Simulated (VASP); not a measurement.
Set up this calculation in VASP 6.6.1, as the native input.

| Item | Value |
| --- | --- |
| Task | single point |
| Functional | PBEsol |
| Potentials or basis | VASP PAW PBE potentials, release 64 (Sn_d) |
| Cutoff | 520 eV |
| k mesh | 6 × 4 × 1 |
| Occupations | fermi-dirac, width 0.02 eV |
| Spin | no spin polarisation |
| Dipole correction | yes |
| Further INCAR settings | ALGO = Normal; EDIFF = 1e-06; NBANDS = 36 |

The structure of Sn lies in POSCAR:

```
Sn
1.0
    4.6230980580      0.0000000000      0.0000000000
    0.0000000000      6.5380479738      0.0000000000
    0.0000000000      0.0000000000     18.3115000000
Sn
4
Direct
    0.0000000000      0.3751645376      0.4380254273
    0.5000000000      0.1248354624      0.4380254273
    0.5000000000      0.8751645451      0.5619745727
    0.0000000000      0.6248354549      0.5619745727
```

The input as run:

INCAR

```
SYSTEM = Sn
PREC     = Accurate       ! precision mode
ENCUT    = 520            ! plane-wave cutoff, eV
EDIFF    = 1E-6           ! SCF threshold, eV
ISMEAR   = -1             ! smearing method
SIGMA    = 0.02           ! smearing width, eV
LREAL    = .False.        ! projectors in reciprocal space
LASPH    = .True.         ! aspherical terms in the spheres
NELM     = 80             ! most SCF steps
ALGO     = Normal         ! electronic algorithm
ISIF     = 2              ! what is computed and relaxed
LWAVE    = .False.        ! write WAVECAR
LCHARG   = .True.         ! write CHGCAR
LDIPOL   = .True.       
IDIPOL   = 3            
DIPOL    = 0.5 0.5 0.500
GGA      = PS             ! functional
LELF     = .True.         ! ELF
LVHAR    = .True.       
LVACPOTAV= .True.       
NBANDS   = 36             ! bands
```

KPOINTS

```
Automatic mesh
0
Gamma
  6 4 1
  0 0 0
```

Potentials or basis: VASP PAW PBE potentials, release 64 (Sn_d).

Command:

```sh
$ cat potpaw_PBE.64/Sn_d/POTCAR > POTCAR
$ mpirun -np 1 vasp_std > vasp.out
```

It took 4 min on 1 thread of Intel Xeon 8481C, with other jobs on the host, peak memory 0.6 GiB.
